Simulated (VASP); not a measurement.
**MgB15N15 (a cell with a defect): electric field gradients with PBE**

MgB15N15 (a cell with a defect):

```
B Mg N
1.0
    -3.62411    3.62411   -3.62411
     3.62411    3.62411    3.62411
     3.62411   -3.62411   -3.62411
B Mg N
15 1 15
Direct
  0.99717 0.99835 0.95649
  0.00940 0.25694 0.75458
  0.00934 0.50641 0.50507
  0.99717 0.70828 0.24649
  0.25571 0.01061 0.75458
  0.25572 0.50642 0.25879
  0.24619 0.75094 0.99910
  0.50517 0.01054 0.50504
  0.50520 0.25693 0.25875
  0.49808 0.49930 0.00213
  0.49803 0.75388 0.74744
  0.70689 0.99847 0.24661
  0.74972 0.24741 0.99910
  0.75262 0.49919 0.74738
  0.74974 0.75097 0.49563
  0.17963 0.18080 0.42924
  0.99973 0.25032 0.00623
  0.00727 0.50599 0.75415
  0.99981 0.75809 0.49853
  0.24913 0.00094 0.00611
  0.25253 0.25381 0.77782
  0.25243 0.52946 0.50188
  0.24920 0.75785 0.24911
  0.50475 0.00855 0.75413
  0.52817 0.25361 0.50181
  0.50480 0.50603 0.25676
  0.50129 0.75281 0.00093
  0.75679 0.00102 0.49855
  0.75664 0.25045 0.24915
  0.75152 0.50248 0.00091
  0.75149 0.75274 0.75057
```

| Quantity | Value |
| --- | --- |
| Program | VASP 6.6.1 |
| Task | electric field gradients |
| Functional | PBE |
| Potentials or basis | VASP PAW PBE potentials, release 64 (B, Mg, N) |
| Cutoff | 520 eV |
| k mesh | 2 × 2 × 2, shifted |
| Occupations | fermi-dirac, width 0.01 eV |
| Spin | collinear spin |
| Fixed moment | 1 μB |
| Dipole correction | no |
| Charge | 1 |
| Further INCAR settings | LREAL = Auto; ALGO = Normal; EDIFF = 1e-08; NBANDS = 86; NELECT = 121.0 |

| Item | Value |
| --- | --- |
| Largest force | 0.169 eV/Å |
| Net moment | 1.00 μB per cell |
| Site moments | B +0.08, +0.01, +0.00 (each value once); Mg +0.06; N +0.01 μB |
| Largest electric field gradient by atom | B +31.1, -10.9, -10.8, -5.2, -7.5, +31.2 (each value once); Mg +2.7; N -13.7, -8.6, -13.8, -54.5, -54.4, -9.6 (each value once) V/Å² |
| Valence electrons inside the program's atomic spheres | B 2.07, 2.02, 2.06 (each value once); Mg 0.56; N 3.96, 3.97, 4.05 (each value once) |

Forces in eV/Å, atoms in the order of the input:
```
B    0.033 -0.096 -0.028
B    0.049 -0.037  0.051
B    0.042 -0.050  0.030
B    0.033  0.034  0.088
B   -0.047 -0.028 -0.038
B   -0.055  0.028  0.025
B   -0.007  0.019 -0.021
B   -0.023 -0.052 -0.038
B   -0.022  0.031  0.058
B    0.033  0.083 -0.027
B    0.026  0.031 -0.075
B   -0.107  0.041 -0.033
B    0.023  0.018  0.008
B    0.085  0.028 -0.022
B    0.018 -0.002 -0.018
Mg  -0.046 -0.034  0.056
N    0.052  0.073  0.029
N   -0.030 -0.008  0.009
N    0.055 -0.033 -0.062
N   -0.023  0.065 -0.059
N   -0.101  0.098  0.088
N   -0.095 -0.090 -0.107
N   -0.014  0.060 -0.051
N   -0.014 -0.014  0.020
N    0.105 -0.085  0.087
N   -0.015 -0.024  0.013
N   -0.028 -0.029  0.020
N    0.065 -0.028 -0.060
N    0.052  0.061  0.015
N   -0.025 -0.023  0.030
N   -0.020 -0.035  0.013
```

Electric field gradients, principal values (V/Å²):
| atom | least | middle | greatest (by size) |
| --- | --- | --- | --- |
| 1 B | -13.295 | -17.839 | 31.134 |
| 2 B | 2.937 | 7.967 | -10.904 |
| 3 B | 2.938 | 7.960 | -10.898 |
| 4 B | -13.253 | -17.864 | 31.117 |
| 5 B | 2.921 | 7.919 | -10.839 |
| 6 B | 2.949 | 7.889 | -10.838 |
| 7 B | 0.312 | 4.923 | -5.235 |
| 8 B | 2.928 | 7.944 | -10.872 |
| 9 B | 2.953 | 7.887 | -10.840 |
| 10 B | 2.062 | 5.439 | -7.502 |
| 11 B | 2.086 | 5.402 | -7.488 |
| 12 B | -13.326 | -17.882 | 31.209 |
| 13 B | 0.322 | 4.923 | -5.245 |
| 14 B | 2.055 | 5.432 | -7.487 |
| 15 B | 0.372 | 4.863 | -5.235 |
| 16 Mg | -1.270 | -1.419 | 2.688 |
| 17 N | 1.982 | 11.750 | -13.732 |
| 18 N | 0.345 | 8.242 | -8.587 |
| 19 N | 2.017 | 11.767 | -13.784 |
| 20 N | 2.008 | 11.700 | -13.708 |
| 21 N | 26.364 | 28.115 | -54.479 |
| 22 N | 26.346 | 28.043 | -54.389 |
| 23 N | 2.041 | 11.671 | -13.712 |
| 24 N | 0.382 | 8.221 | -8.603 |
| 25 N | 26.371 | 28.051 | -54.422 |
| 26 N | 0.411 | 8.190 | -8.601 |
| 27 N | 0.185 | 9.440 | -9.625 |
| 28 N | 2.093 | 11.690 | -13.783 |
| 29 N | 2.095 | 11.632 | -13.727 |
| 30 N | 0.164 | 9.423 | -9.587 |
| 31 N | 0.173 | 9.411 | -9.585 |

It took 6.1 min on 1 thread of Intel(R) Xeon(R) Processor (Emerald Rapids), on a shared host, peak memory 0.45 GiB.

Caveat: the k points lie up to 0.61 Å⁻¹ apart; the cell carries a net charge on a neutralising background, which shifts energy and pressure; without QUAD_EFG the Cq values of the log hold for a quadrupole moment of 1 mb, not for the nuclei; the total moment is fixed, so each spin has its own Fermi level and the state may be an excited one.
